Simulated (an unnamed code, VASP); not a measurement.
## SiGeS3: VASP beside the unnamed code

File INCAR:

```
SYSTEM = SiGeS3
PREC = Accurate ; ENCUT = 500
EDIFF = 1E-7 ; ISMEAR = 0
SIGMA = 0.1 ; LREAL = .FALSE.
LASPH = .TRUE. ; NELM = 120
ALGO = Normal ; ISIF = 3
LWAVE = .FALSE. ; LCHARG = .FALSE.
GGA = PE ; IBRION = 2
NSW = 90 ; EDIFFG = -0.04
GGA_COMPAT = .FALSE. ; NELMIN = 4
```

KPOINTS

```
regular mesh
0
G
  6 4 4
  0 0 0
```

File POSCAR:

```
SiGeS3
1.0
    3.4295863086      0.0000000000      0.0000000000
    0.0000000000      3.2599681872      5.9784246283
    0.0000000000     -3.2599681872      5.9784246283
Si Ge S
1 1 3
Direct
    0.0000000000      0.0591661359      0.0591661359
    0.5000000000      0.5622319947      0.5622319947
    0.5000000000      0.9454170798      0.9454170798
    0.0000000000      0.8966010710      0.4285836785
    0.0000000000      0.4285836785      0.8966010710
```

Input for the unnamed code:

```yaml
crystal:
  lattice:
    - [3.4295863086, 0.0, 0.0]
    - [0.0, 3.2599681872, 5.9784246283]
    - [0.0, -3.2599681872, 5.9784246283]
  atoms:
    - { symbol: Si, position: [0.0, 0.0591661359, 0.0591661359] }
    - { symbol: Ge, position: [0.5, 0.5622319947, 0.5622319947] }
    - { symbol: S, position: [0.5, 0.9454170798, 0.9454170798] }
    - { symbol: S, position: [0.0, 0.896601071, 0.4285836785] }
    - { symbol: S, position: [0.0, 0.4285836785, 0.896601071] }
basis:
  ecutwfc: 420
kpoints:
  mp_grid: { grid: [6, 4, 4] }
hamiltonian:
  xc: pbe
scf:
  occupations: { method: gaussian, width: 0.1 }
  lower_state_search: "off"
output:
  forces: true
  stress: true
  eigenvalues: true
relax:
  adjacent_minimum: "off"
  f_tol: 0.04
  max_steps: 70
  cell: { stress_tol: 0.4 }
```

Change from the starting cell: species swapped into the KNbO3 type (Amm2, No. 38).

Alike in both runs: task relaxation of cell and atoms; functional PBE; k mesh 6 × 4 × 4; occupations gaussian, width 0.1 eV; no spin polarisation.

|  | VASP | unnamed code |
| --- | --- | --- |
| version | VASP 6.6.1 | unnamed code |
| potentials or method | VASP PAW PBE potentials, release 64 (Si, Ge_d, S), cutoff 500 eV | scalar-relativistic, plane waves, PAW |
| valence electrons in the cell | 36 | 36 |

|  | VASP | unnamed code | unnamed code less VASP |
| --- | --- | --- | --- |
| gap on the k mesh at the Fermi level, each at its own relaxed structure (eV) | 1.59 | 1.62 | +0.030 |
| relaxed volume (Å³/atom) | 26.70 | 28.23 | +1.531 |
| relaxed cell length with the largest relative difference (Å) | 6.847 | 7.145 | +0.2977 |

One of these differences is far larger than is usual between the two programs; its cause wasn't traced.

Run times:

|  | VASP | unnamed code |
| --- | --- | --- |
| wall time | not given | 99 s |
| run on | 1 core | 1 thread |
| processor | Intel Xeon 8259CL | Intel Xeon at 2.5 GHz (Skylake/Cascade Lake) |
| launch command | `mpirun -np 1 vasp_std > vasp.out` | `dft run input.yaml --threads 1 --pin off --max-ram 2560MiB --backend cpu --events-out ev --progress --plain --runs-dir out` |

Each time is that of a single run on a host shared with other jobs, which can slow it. The unnamed code's time covers its whole relaxation, of 7 steps. The unnamed code was a development build.
